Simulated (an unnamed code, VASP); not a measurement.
## Two plane-wave programs on GaSb

Contents of INCAR:

```
SYSTEM = GaSb
PREC = Accurate ; ENCUT = 520
EDIFF = 1E-6 ; ISMEAR = 0
SIGMA = 0.02 ; LREAL = .FALSE.
LASPH = .TRUE. ; NELM = 60
ALGO = Normal ; ISIF = 2
LWAVE = .FALSE. ; LCHARG = .TRUE.
GGA = PS ; LELF = .TRUE.
LVHAR = .TRUE. ; NBANDS = 16
```

File KPOINTS:

```
regular mesh
0
G
  3 3 3
  0 0 0
```

File POSCAR:

```
GaSb
1.0
   -0.0043327546      3.0634072359      3.0674205247
    3.0762956833      0.0151846076      3.0479031625
    3.0636368519      3.0312310423      0.0278434390
Ga Sb
1 1
Direct
    0.9983700000      0.0019500000      0.9969700000
    0.2385500000      0.2593200000      0.2509600000
```

Input for the unnamed code:

```yaml
crystal:
  lattice:
    - [-0.004332754577511421, 3.0634072358827464, 3.0674205246849575]
    - [3.0762956832550215, 0.015184607632246244, 3.0479031624751998]
    - [3.063636851908744, 3.0312310423267115, 0.027843438978523854]
  atoms:
    - { symbol: Ga, position: [0.99837, 0.00195, 0.99697] }
    - { symbol: Sb, position: [0.23855, 0.25932, 0.25096] }
basis:
  ecutwfc: 540.0
  xc_grid: 2
kpoints:
  mp_grid:
    grid: [3, 3, 3]
hamiltonian:
  xc: pbesol
scf:
  convergence:
    dr2_threshold: 1.0e-09
  occupations:
    method: gaussian
    width: 0.02
output:
  forces: true
  stress: true
```

Alike in both runs: task single point; functional PBEsol; k mesh 3 × 3 × 3; occupations gaussian, width 0.02 eV; no spin polarisation.

|  | VASP | unnamed code |
| --- | --- | --- |
| version | VASP 6.6.1 | unnamed code |
| potentials or method | VASP PAW PBE potentials, release 64 (Ga_d, Sb), cutoff 520 eV | plane waves, PAW |
| valence electrons in the cell | 18 | 28 |

|  | VASP | unnamed code | unnamed code less VASP |
| --- | --- | --- | --- |
| pressure (GPa) | 2.6 | 2.5 | -0.10 |
| traceless stress, the component that is largest in VASP (GPa) | -1.55 | -1.55 | +0.004 |
| rms of the force components (eV/Å) | 0.143 | 0.139 | -0.0041 |

VASP's potentials were made for PBE, not for PBEsol. Atom by atom the forces differ by 0.006 eV/Å (rms over components). The functional is the same, so the differences come from potentials, cutoffs and numerics. VASP's potentials hold 18 valence electrons a cell and the unnamed code's 28, so a difference there can come from the potentials and not from the codes. The unnamed code's warnings: stress scf threshold loose.

The k mesh is coarse, so the values compare programs but aren't converged. Spin-orbit coupling is off throughout.
